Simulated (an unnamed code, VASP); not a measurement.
P3C in VASP and in the unnamed code

The input INCAR:

```
ALGO = Normal
EDIFF = 1E-7
EDIFFG = -0.04
ENCUT = 1300
GGA = PE
GGA_COMPAT = False
IBRION = 2
ISIF = 3
ISMEAR = 0
LASPH = True
LCHARG = False
LREAL = False
LWAVE = False
NELM = 120
NELMIN = 4
NSW = 90
PREC = Accurate
SIGMA = 0.1
```

File KPOINTS:

```
k-points
0
Gamma
  3 3 6
```

POSCAR

```
P3C
1.0
    8.3526636540      0.0000000000      0.0000000000
   -4.1763318270      7.2336189136      0.0000000000
    0.0000000000      0.0000000000      3.6097771647
P C
6 2
Direct
    0.2480381528      0.4960763057      0.2500000000
    0.5039236943      0.7519618472      0.2500000000
    0.2480381528      0.7519618472      0.2500000000
    0.7519618472      0.5039236943      0.7500000000
    0.4960763057      0.2480381528      0.7500000000
    0.7519618472      0.2480381528      0.7500000000
    0.3333333333      0.6666666667      0.7500000000
    0.6666666667      0.3333333333      0.2500000000
```

Input for the unnamed code:

```yaml
crystal:
  lattice:
    - [8.352663654, 0.0, 0.0]
    - [-4.176331827, 7.2336189136, 0.0]
    - [0.0, 0.0, 3.6097771647]
  atoms:
    - { symbol: P, position: [0.2480381528, 0.4960763057, 0.25] }
    - { symbol: P, position: [0.5039236943, 0.7519618472, 0.25] }
    - { symbol: P, position: [0.2480381528, 0.7519618472, 0.25] }
    - { symbol: P, position: [0.7519618472, 0.5039236943, 0.75] }
    - { symbol: P, position: [0.4960763057, 0.2480381528, 0.75] }
    - { symbol: P, position: [0.7519618472, 0.2480381528, 0.75] }
    - { symbol: C, position: [0.3333333333, 0.6666666667, 0.75] }
    - { symbol: C, position: [0.6666666667, 0.3333333333, 0.25] }
basis:
  ecutwfc: 420
kpoints:
  mp_grid: { grid: [3, 3, 6] }
hamiltonian:
  xc: pbe
scf:
  occupations: { method: gaussian, width: 0.1 }
  lower_state_search: "off"
output:
  forces: true
  stress: true
  eigenvalues: true
relax:
  adjacent_minimum: "off"
  f_tol: 0.04
  max_steps: 70
  cell: { stress_tol: 0.4 }
```

Change from the starting cell: species swapped into the ScAu3 type (P6_3/mmc, No. 194).

Alike in both runs: task relaxation of cell and atoms; functional PBE; k mesh 3 × 3 × 6; occupations gaussian, width 0.1 eV; no spin polarisation.

```csv
,VASP,unnamed code
version,VASP 6.6.1,unnamed code
potentials or method,"VASP PAW PBE potentials, release 64 (P, C_h)","scalar-relativistic, plane waves, PAW"
plane-wave cutoff (eV),1300,420
valence electrons in the cell,38,38
```

```csv
,VASP,unnamed code,unnamed code less VASP
"gap on the k mesh at the Fermi level, each at its own relaxed structure (eV)",none,none,-
relaxed volume (Å³/atom),25.90,27.71,+1.805
relaxed length of the cell vector where the two differ most in proportion (Å),8.410,8.706,+0.2963
```

A gap of «none» marks a metal or a gap that the smearing closes. One of these differences is far larger than is usual between the two programs; its cause wasn't traced.

Run times:

|  | VASP | unnamed code |
| --- | --- | --- |
| wall time | not given | 53 s |
| run on | 1 core | 1 thread |
| processor | AMD EPYC 7R13 (Zen 3) | Intel Xeon at 2.7 GHz |
| launch command | `mpirun -np 1 vasp_std > vasp.out` | `dft run input.yaml --threads 1 --pin off --max-ram 2560MiB --backend cpu --events-out ev --progress --plain --runs-dir out` |

Each run was timed once on a shared host, so it is rough. The unnamed code's time covers its whole relaxation, of 7 steps. The unnamed code was a development build. These times show the scale of the cost.
